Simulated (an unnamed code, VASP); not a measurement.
# MgO: VASP beside the unnamed code

```
Mg O
1.0
     2.98199    0.00000    0.00000
    -1.49100    2.58248    0.00000
     0.00000    0.00000   10.07771
Mg O
4 4
Direct
  0.66667 0.33333 0.87805
  0.33333 0.66667 0.12195
  0.33333 0.66667 0.37805
  0.66667 0.33333 0.62195
  0.00000 0.00000 0.00000
  0.00000 0.00000 0.50000
  0.66667 0.33333 0.25000
  0.33333 0.66667 0.75000
```

Alike in both runs: functional PBE; k mesh 12 × 12 × 4; occupations gaussian, width 0.02 eV; no spin polarisation.

The unnamed code relaxed the structure, and its values are those at the end. VASP's run is a single point on that final structure, the one shown.

```csv
,VASP,unnamed code
version,VASP 6.6.1,unnamed code
potentials or method,"VASP PAW PBE potentials, release 64 (Mg, O)","scalar-relativistic, plane waves, PAW"
plane-wave cutoff (eV),520,420
valence electrons in the cell,32,64
```

```tsv
	VASP	unnamed code	unnamed code less VASP
gap on the k mesh at the Fermi level (eV)	4.15	4.17	+0.017
least direct gap on the mesh (eV)	4.15	4.17	+0.017
pressure (GPa)	-0.7	0.0	+0.69
```

VASP's potentials hold 32 valence electrons a cell and the unnamed code's 64, so a difference there can come from the potentials and not from the codes.

Time and hardware:

|  | VASP | unnamed code |
| --- | --- | --- |
| wall time | not given | 5.3 s |
| run on | 1 core | 4 threads |
| processor | AMD EPYC 9R45 (Zen 5) | Arm Neoverse V1 |
| launch command | `mpirun -np 1 vasp_std > vasp.out` | `dft run input.yaml --threads 4 --pin off --max-ram 8192MiB --backend cpu --events-out ev --progress --plain --runs-dir out` |

Each time is that of a single run on a host shared with other jobs, which can slow it. The unnamed code's time covers its whole relaxation, of 2 steps. The unnamed code was a development build. These times show the scale of the cost.
